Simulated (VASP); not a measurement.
Input of a VASP 6.6.1 run:

The input INCAR:

```
ALGO = Normal
EDIFF = 1E-6
ENCUT = 400
GGA = PE
GGA_COMPAT = F
ISIF = 2
ISMEAR = -1
ISYM = -1
LASPH = T
LCHARG = T
LELF = T
LREAL = Auto
LVHAR = T
LWAVE = F
NBANDS = 119
NELM = 120
PREC = Accurate
SIGMA = 0.112
```

KPOINTS

```
explicit points
1
Reciprocal
  0.25000000   0.25000000   0.25000000 1
```

The input POSCAR:

```
Co14NiW5
1.0
    6.4067140000     -0.0639040000     -0.2633820000
   -0.0639040000      6.1558140000      0.0545630000
   -0.2633820000      0.0545630000      6.6380590000
Co W Ni
14 5 1
Direct
    0.7987406377      0.9262766068      0.4894565529
    0.4753239746      0.2433653983      0.6028989849
    0.2271714094      0.5115803184      0.8452408307
    0.2954829144      0.3985603374      0.2050516926
    0.4347136221      0.5945252262      0.5040637125
    0.5441661580      0.0903028218      0.1873067682
    0.2672635042      0.8195283704      0.1383719955
    0.8676529859      0.1934530998      0.7808624174
    0.9548102459      0.5308734675      0.1080378742
    0.6119377479      0.3640621718      0.9590978423
    0.2884123224      0.9542720439      0.4833035785
    0.6634145417      0.6876845129      0.2330130417
    0.7770945682      0.5660233770      0.7223177420
    0.2780031354      0.1298385157      0.9237168038
    0.0438487464      0.6240143228      0.4329125241
    0.0831364336      0.8544274967      0.7656104763
    0.6066711845      0.9086359202      0.8246246935
    0.9215357357      0.0029133309      0.1300496071
    0.6941531435      0.3556187298      0.3801368470
    0.0752308633      0.2366308555      0.5104561689
```

Potentials or basis: VASP PAW PBE potentials, release 64 (Co, W_sv, Ni).

Command:

```sh
$ cat potpaw_PBE.64/Co/POTCAR potpaw_PBE.64/W_sv/POTCAR potpaw_PBE.64/Ni/POTCAR > POTCAR
$ mpirun -np 1 vasp_std > vasp.out
```

Task: What does it give for the largest force?

Result: 2.780 eV/Å.

Task: Estimate the pressure.

Result: -7.1 GPa.

Stress tensor (GPa, compression positive):
```
-11.71   0.45  -1.34
  0.45  -1.41   2.04
 -1.34   2.04  -8.16
```

Caveat: the atoms stand as in a frame of molecular dynamics; spin-orbit coupling is left out, which moves the levels of the heavy elements; the run has no spin polarisation. Spin polarisation is off, so any magnetic state and its effect on volume and gap are missing.

Time and hardware: the PBE single point behind this (20 atoms in its input) took 2.8 min on one MPI rank of AMD EPYC 7R43 (Zen 3). The host was shared with other jobs, which can slow a run.
